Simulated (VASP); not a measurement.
# Al3Ni5 (Cmmm) in VASP: electric field gradients with LDA

Aim: the electric field gradients of Al3Ni5 with LDA.

Everything below comes from runs of VASP 6.6.1. Logs are shortened: lines on timing, memory, paths and dates and some standing lists are left out, and cuts for length are marked.

## Step 1: The cell of the first run

It takes space group Cmmm (No. 65, orthorhombic). Conventional cell: a = 6.468 Å, b = 7.341 Å, c = 3.695 Å, α = 90.00°, β = 90.00°, γ = 90.00°. Al (site symmetry mmm) has 8 Ni at 2.34 to 2.45 Å and 4 Al at 2.76 Å within 3.1 Å. Within 3.3 Å of Al (site symmetry m2m) lie 10 Ni at 2.41 to 2.51 Å and 5 Al at 2.76 to 3.26 Å. Within 3.3 Å of Ni (site symmetry mmm) lie 8 Ni at 2.45 to 2.57 Å and 6 Al at 2.45 to 3.23 Å. Ni (site symmetry 2/m) has 6 Al at 2.45 to 2.46 Å and 8 Ni at 2.45 to 3.23 Å within 3.3 Å. Within 3.1 Å of Ni (site symmetry 2mm) lie 6 Al at 2.34 to 2.51 Å and 7 Ni at 2.57 to 2.89 Å.

## Step 2: Electric field gradients, LDA

Contents of INCAR:

```
PREC = Accurate
ENCUT = 520
EDIFF = 1E-8
ISMEAR = -1
SIGMA = 0.15
LREAL = F
LASPH = T
NELM = 100
ALGO = Fast
ISIF = 2
LWAVE = F
LCHARG = F
LEFG = T
NBANDS = 40
```

Contents of KPOINTS:

```
regular mesh
0
Gamma
  8 8 10
```

Contents of POSCAR:

```
Al3Ni5
1.0
    3.2340861752     -3.6704780933      0.0000000000
    3.2340861752      3.6704780933      0.0000000000
    0.0000000000      0.0000000000      3.6949346680
Al Ni
3 5
Direct
    0.5000000000      0.5000000000      0.0000000000
    0.7797912173      0.2202087827      0.5000000000
    0.2202087827      0.7797912173      0.5000000000
    0.0000000000      0.0000000000      0.0000000000
    0.0000000000      0.5000000000      0.0000000000
    0.5000000000      0.0000000000      0.0000000000
    0.2768638342      0.2768638342      0.5000000000
    0.7231361658      0.7231361658      0.5000000000
```

Potentials or basis: VASP PAW LDA potentials, release 64 (Al, Ni).

Started as:

```
$ cat potpaw_LDA.64/Al/POTCAR potpaw_LDA.64/Ni/POTCAR > POTCAR
$ mpirun -np 1 vasp_std > vasp.out
```

OUTCAR:

```text
PREC = Accurate
   ENCUT = 520
   EDIFF = 1E-8
   ISMEAR = -1
   LREAL = F
   LASPH = T
   NELM = 100
   ISIF = 2

 ion  position               nearest neighbor table
   1  0.500  0.500  0.000-   7 2.34   8 2.34   7 2.34   8 2.34   5 2.45   6 2.45   6 2.45   5 2.45
                             2 2.76   3 2.76   2 2.76   3 2.76
   2  0.780  0.220  0.500-   7 2.41   8 2.41   4 2.45   4 2.45   6 2.46   5 2.46   5 2.46   6 2.46
                             8 2.51   7 2.51   1 2.76   1 2.76   3 3.23   3 3.26   3 3.26
   3  0.220  0.780  0.500-   7 2.41   8 2.41   4 2.45   4 2.45   6 2.46   5 2.46   5 2.46   6 2.46
                             8 2.51   7 2.51   1 2.76   1 2.76   2 3.23   2 3.26   2 3.26
   4  0.000  0.000  0.000-   5 2.45   6 2.45   5 2.45   6 2.45   2 2.45   3 2.45   2 2.45   3 2.45
                             7 2.57   8 2.57   7 2.57   8 2.57
   5  0.000  0.500  0.000-   1 2.45   4 2.45   4 2.45   1 2.45   2 2.46   3 2.46   3 2.46   2 2.46
                             7 2.61   8 2.61   7 2.61   8 2.61
   6  0.500  0.000  0.000-   1 2.45   4 2.45   1 2.45   4 2.45   2 2.46   3 2.46   3 2.46   2 2.46
                             7 2.61   8 2.61   7 2.61   8 2.61
   7  0.277  0.277  0.500-   1 2.34   1 2.34   3 2.41   2 2.41   2 2.51   3 2.51   4 2.57   4 2.57
                             5 2.61   6 2.61   5 2.61   6 2.61   8 2.89
   8  0.723  0.723  0.500-   1 2.34   1 2.34   3 2.41   2 2.41   2 2.51   3 2.51   4 2.57   4 2.57
                             5 2.61   6 2.61   5 2.61   6 2.61   7 2.89

  LATTYP: Found a base centered orthorhombic cell.
 ALAT       =     6.4681723504
 B/A-ratio  =     1.1349351546
 C/A-ratio  =     0.5712486415

  Lattice vectors:

 A1 = (   3.2340861752,  -3.6704780933,   0.0000000000)
 A2 = (   3.2340861752,   3.6704780933,   0.0000000000)
 A3 = (   0.0000000000,   0.0000000000,   3.6949346680)

Analysis of symmetry for initial positions (statically):
=====================================================================
 Subroutine PRICEL returns:
 Original cell was already a primitive cell.

 Routine SETGRP: Setting up the symmetry group for a
 base centered orthorhombic supercell.

 Subroutine GETGRP returns: Found  8 space group operations
 (whereof  8 operations were pure point group operations)
 out of a pool of  8 trial point group operations.

The static configuration has the point symmetry D_2h.

Analysis of symmetry for dynamics (positions and initial velocities):
=====================================================================
 Subroutine PRICEL returns:
 Original cell was already a primitive cell.

 Routine SETGRP: Setting up the symmetry group for a
 base centered orthorhombic supercell.

 Subroutine GETGRP returns: Found  8 space group operations
 (whereof  8 operations were pure point group operations)
 out of a pool of  8 trial point group operations.

The dynamic configuration has the point symmetry D_2h.

 Subroutine INISYM returns: Found  8 space group operations
 (whereof  8 operations are pure point group operations),
 and found     1 'primitive' translations

----------------------------------------------------------------------------------------

                                     Primitive cell

  volume of cell :      87.7225

  direct lattice vectors                    reciprocal lattice vectors
     3.234086175 -3.670478093  0.000000000     0.154603178 -0.136222036  0.000000000
     3.234086175  3.670478093  0.000000000     0.154603178  0.136222036  0.000000000
     0.000000000  0.000000000  3.694934668     0.000000000  0.000000000  0.270640780

  length of vectors
     4.892006012  4.892006012  3.694934668     0.206054813  0.206054813  0.270640780

  position of ions in fractional coordinates (direct lattice)
     0.500000000  0.500000000  0.000000000
     0.779791217  0.220208783  0.500000000
     0.220208783  0.779791217  0.500000000
     0.000000000  0.000000000  0.000000000
     0.000000000  0.500000000  0.000000000
     0.500000000  0.000000000  0.000000000
     0.276863834  0.276863834  0.500000000
     0.723136166  0.723136166  0.500000000

  ion indices of the primitive-cell ions
   primitive index   ion index
                 1           1
                 2           2
                 3           3
                 4           4
                 5           5
                 6           6
                 7           7
                 8           8

----------------------------------------------------------------------------------------

 KPOINTS: regular mesh

Automatic generation of k-mesh.
 Grid dimensions read from file:
 generate k-points for:    8    8   10

[... 24 lines left out ...]
  0.500000 -0.000000  0.000000      2.000000
  0.125000  0.125000  0.000000      2.000000
[... 16 lines left out ...]
  0.125000 -0.000000  0.100000      8.000000
  0.250000 -0.000000  0.100000      8.000000
 [... further k-points ...]
   k-points           NKPTS =    126   k-points in BZ     NKDIM =    126   number of bands    NBANDS=     40
   number of dos      NEDOS =    301   number of ions     NIONS =      8
   total plane-waves  NPLWV =  36288
   dimension x,y,z NGX =    36 NGY =   36 NGZ =   28
   dimension x,y,z NGXF=    72 NGYF=   72 NGZF=   56
   ions per type =               3   5
   NGX,Y,Z   is equivalent  to a cutoff of  12.23, 12.23, 12.60 a.u.
   NGXF,Y,Z  is equivalent  to a cutoff of  24.47, 24.47, 25.20 a.u.
 SYSTEM =  unknown system
   PREC   = accura    normal or accurate (medium, high low for compatibility)
   ISTART =      0    job   : 0-new  1-cont  2-samecut
   ICHARG =      2    charge: 1-file 2-atom 10-const
   ISPIN  =      1    spin polarized calculation?
   LNONCOLLINEAR =      F non collinear calculations
   LSORBIT =      F    spin-orbit coupling
   LASPH  =      T    aspherical Exc in radial PAW
   ENCUT  =  520.0 eV  38.22 Ry    6.18 a.u.   9.10  9.10  6.87*2*pi/ulx,y,z
   NELM   =    100;   NELMIN=  2; NELMDL= -5     # of ELM steps
   EDIFF  = 0.1E-07   stopping-criterion for ELM
   LREAL  =      F    real-space projection
   EDIFFG = 0.1E-06   stopping-criterion for IOM
   NSW    =      0    number of steps for IOM
   IBRION =     -1    ionic relax: 0-MD 1-quasi-New 2-CG
   NFREE  =      0    steps in history (QN), initial steepest desc. (CG)
   ISIF   =      2    stress and relaxation
   ISYM   =      2    0-nonsym 1-usesym 2-fastsym
   POTIM  = 0.5000    time-step for ionic-motion
   TEBEG  =    0.0;   TEEND  =   0.0 temperature during run
   PSTRESS=    0.0 pullay stress
   NELECT =      59.0000    total number of electrons
   NUPDOWN=      -1.0000    fix difference up-down
   EMIN   =  10.00;   EMAX   =-10.00  energy-range for DOS
   EFERMI =   0.00;   METHOD = LEGACY
   ISMEAR =    -1;   SIGMA  =   0.15  broadening in eV -4-tet -1-fermi 0-gaus
   EFERMI_NEDOS =   21; number of points for ismear=-14 and -15
   IALGO  =     68    algorithm
   IMIX   =      4    mixing-type and parameters
     AMIX     =   0.40;   BMIX     =  1.00
     AMIX_MAG =   1.60;   BMIX_MAG =  1.00
  volume/ion in A,a.u.               =      10.97        74.00
  Fermi-wavevector in a.u.,A,eV,Ry     =   1.434350  2.710529 27.992086  2.057360
  Thomas-Fermi vector in A             =   2.553768
   LORBIT       =      0    0 simple, 1 ext, 2 COOP (PROOUT), +10 PAW based schemes
   GGA     = CA    functional components
   LHFCALC =     F    Hartree Fock is set to
   AEXX    =    0.0000 exact exchange contribution
   IVDW    =     0    specifies the selected vdW correction
   LEPSILON=     F    determine dielectric tensor
   LRPA    =     F    only Hartree local field effects (RPA)
 non-spin polarized calculation
 RMM-DIIS sequential band-by-band and
  energy-cutoff  :      520.00
  volume of cell :       87.72
 maximum number of plane-waves:      2386
   NGX = 19   NGY = 19   NGZ = 13

 number of electron      58.9999950 magnetization

 Free energy of the ion-electron system (eV)
  ---------------------------------------------------
  ext. energy  EPLUGINS =         0.00000000
  ---------------------------------------------------
  free energy    TOTEN  =       -50.52235418 eV

  energy without entropy =      -50.25840751  energy(sigma->0) =      -50.39038085

 E-fermi :  10.3327     XC(G=0): -12.9301

 val. band max:       10.3318402116   @ k =   0.5000  -0.0000   0.2000
 cond. band min:      10.3340224572   @ k =   0.2500  -0.0000   0.1000
 fundamental gap:      0.0021822456
 Fermi energy:        10.3327030964

 k-point     1 :       0.0000    0.0000    0.0000
  band No.  band energies     occupation
      1      -0.6888      2.00000
      2       4.1764      2.00000
      3       4.3012      2.00000
      4       5.1727      2.00000
      5       5.7290      2.00000
      6       5.9644      2.00000
[... 1021 lines left out ...]
     39      17.7440      0.00000
     40      17.9539      0.00000

 [... further k-points ...]

------------------------ aborting loop because EDIFF is reached ----------------------------------------

  FORCE on cell =-STRESS in cart. coord.  units (eV):
  Direction    XX          YY          ZZ          XY          YZ          ZX
  --------------------------------------------------------------------------------------
  -------------------------------------------------------------------------------------
  Total        0.0937324      0.1977399      0.2512489     -0.0000000      0.0000000      0.0000000
  in kB        1.7119423      3.6115518      4.5888494     -0.0000000      0.0000000      0.0000000
  external PRESSURE =       3.3041145 kB  Pullay stress =       0.0000000 kB

 VOLUME and BASIS-vectors are now :
 -----------------------------------------------------------------------------
  energy-cutoff  :      520.00
  volume of cell :       87.72
      direct lattice vectors                 reciprocal lattice vectors
     3.234086175 -3.670478093  0.000000000     0.154603178 -0.136222036  0.000000000
     3.234086175  3.670478093  0.000000000     0.154603178  0.136222036  0.000000000
     0.000000000  0.000000000  3.694934668     0.000000000  0.000000000  0.270640780

 POSITION                                       TOTAL-FORCE (eV/Angst)
 -----------------------------------------------------------------------------------
      3.23409      0.00000      0.00000         0.000000      0.000000      0.000000
      3.23409     -2.05394      1.84747         0.000000     -0.007682     -0.000000
      3.23409      2.05394      1.84747         0.000000      0.007682      0.000000
      0.00000      0.00000      0.00000         0.000000      0.000000      0.000000
      1.61704      1.83524      0.00000         0.000000      0.000000      0.000000
      1.61704     -1.83524      0.00000        -0.000000     -0.000000      0.000000
      1.79080      0.00000      1.84747        -0.009354      0.000000      0.000000
      4.67737      0.00000      1.84747         0.009354      0.000000      0.000000
 -----------------------------------------------------------------------------------
    total drift:                                0.000000     -0.000000      0.000000

  FREE ENERGIE OF THE ION-ELECTRON SYSTEM (eV)
  ---------------------------------------------------
  free  energy   TOTEN  =       -50.5223541826 eV

  energy  without entropy=      -50.2584075103  energy(sigma->0) =      -50.39038085

 Electric field gradients (V/A^2)
---------------------------------------------------------------------
 ion       V_xx      V_yy      V_zz      V_xy      V_xz      V_yz
---------------------------------------------------------------------
   1      -7.555    19.117   -11.561    -0.000     0.000    -0.000
   2       0.330     2.593    -2.923    -0.000     0.000    -0.000
   3       0.330     2.593    -2.923     0.000     0.000    -0.000
   4     -11.889   -11.681    23.570     0.000    -0.000     0.000
   5       9.721   -21.935    12.214   -17.418     0.000     0.000
   6       9.721   -21.935    12.214    17.418     0.000    -0.000
   7       4.291    13.830   -18.120     0.000     0.000    -0.000
   8       4.291    13.830   -18.120     0.000     0.000    -0.000
---------------------------------------------------------------------

 Electric field gradients after diagonalization (V/A^2)
 (convention: |V_zz| > |V_xx| > |V_yy|)
----------------------------------------------------------------------
 ion       V_xx      V_yy      V_zz     asymmetry (V_yy - V_xx)/ V_zz
----------------------------------------------------------------------
   1     -11.561    -7.555    19.117       0.210
   2       2.593     0.330    -2.923       0.774
   3       2.593     0.330    -2.923       0.774
   4     -11.889   -11.681    23.570       0.009
   5      17.428    12.214   -29.642       0.176
   6      17.428    12.214   -29.642       0.176
   7      13.830     4.291   -18.120       0.526
   8      13.830     4.291   -18.120       0.526
----------------------------------------------------------------------

           NMR quadrupolar parameters

 Cq : quadrupolar parameter    Cq=e*Q*V_zz/h
 eta: asymmetry parameters     (V_yy - V_xx)/ V_zz
 Q  : nuclear electric quadrupole moment in mb (millibarn)
----------------------------------------------------------------------
 ion       Cq(MHz)       eta       Q (mb)
----------------------------------------------------------------------
   1       0.046       0.210       1.000
   2      -0.007       0.774       1.000
   3      -0.007       0.774       1.000
   4       0.057       0.009       1.000
   5      -0.072       0.176       1.000
   6      -0.072       0.176       1.000
   7      -0.044       0.526       1.000
   8      -0.044       0.526       1.000
----------------------------------------------------------------------
```

Run time: 4.3 min. Hardware: 1 thread of AMD EPYC 9R45 (Zen 5), shared host; peak memory 0.37 GiB.

Results:

```
Free energy                             : -50.5224 eV
Pressure                                : 0.3 GPa
Largest force                           : 0.009 eV/Å
Band gap on the k mesh                  : zero (an odd number of electrons rules out a gap without spin polarisation)
Largest electric field gradient by atom : Al +19.1, -2.9 (each value once); Ni +23.6, -29.6, -18.1 (each value once) V/Å²
```

Forces in eV/Å, atoms in the order of the input:
```
Al   0.000  0.000  0.000
Al   0.000 -0.008  0.000
Al   0.000  0.008  0.000
Ni   0.000  0.000  0.000
Ni   0.000  0.000  0.000
Ni   0.000  0.000  0.000
Ni  -0.009  0.000  0.000
Ni   0.009  0.000  0.000
```

Stress tensor (GPa, compression positive):
```
0.17 0.00 0.00
0.00 0.36 0.00
0.00 0.00 0.46
```

Levels at points of the mesh, in eV from the Fermi level:
| k point | band 25 | band 26 | band 27 | band 28 | band 29 | band 30 | band 31 | band 32 | band 33 | band 34 |
| --- | --- | --- | --- | --- | --- | --- | --- | --- | --- | --- |
| (0.00, 0.00, 0.00) | -1.12 | -1.01 | -0.88 | -0.75 | -0.70 | -0.59 | 0.12 | 0.50 | 2.29 | 4.26 |
| (0.50, 0.00, 0.00) | -1.06 | -1.02 | -1.01 | -0.79 | -0.22 | -0.21 | 1.27 | 2.06 | 2.31 | 3.75 |
| (0.50, 0.50, 0.00) | -1.27 | -1.15 | -1.11 | -1.07 | -0.59 | 3.20 | 3.35 | 3.65 | 3.79 | 3.84 |
| (0.00, 0.00, 0.50) | -1.64 | -1.44 | -1.24 | -1.14 | -0.73 | -0.73 | -0.36 | 2.28 | 2.60 | 2.86 |
| (0.50, 0.00, 0.50) | -1.47 | -1.27 | -1.19 | -1.12 | -0.58 | 0.74 | 1.03 | 1.04 | 1.11 | 3.03 |
| (0.50, 0.50, 0.50) | -1.43 | -1.39 | -1.29 | -1.24 | -1.06 | -0.11 | -0.10 | 0.11 | 0.15 | 6.62 |

Electric field gradients, principal values (V/Å²):
| atom | least | middle | greatest (by size) |
| --- | --- | --- | --- |
| 1 Al | -7.555 | -11.561 | 19.117 |
| 2 Al | 0.330 | 2.593 | -2.923 |
| 3 Al | 0.330 | 2.593 | -2.923 |
| 4 Ni | -11.681 | -11.889 | 23.570 |
| 5 Ni | 12.214 | 17.428 | -29.642 |
| 6 Ni | 12.214 | 17.428 | -29.642 |
| 7 Ni | 4.291 | 13.830 | -18.120 |
| 8 Ni | 4.291 | 13.830 | -18.120 |

Caveat: without QUAD_EFG the Cq values of the log hold for a quadrupole moment of 1 mb, not for the nuclei.
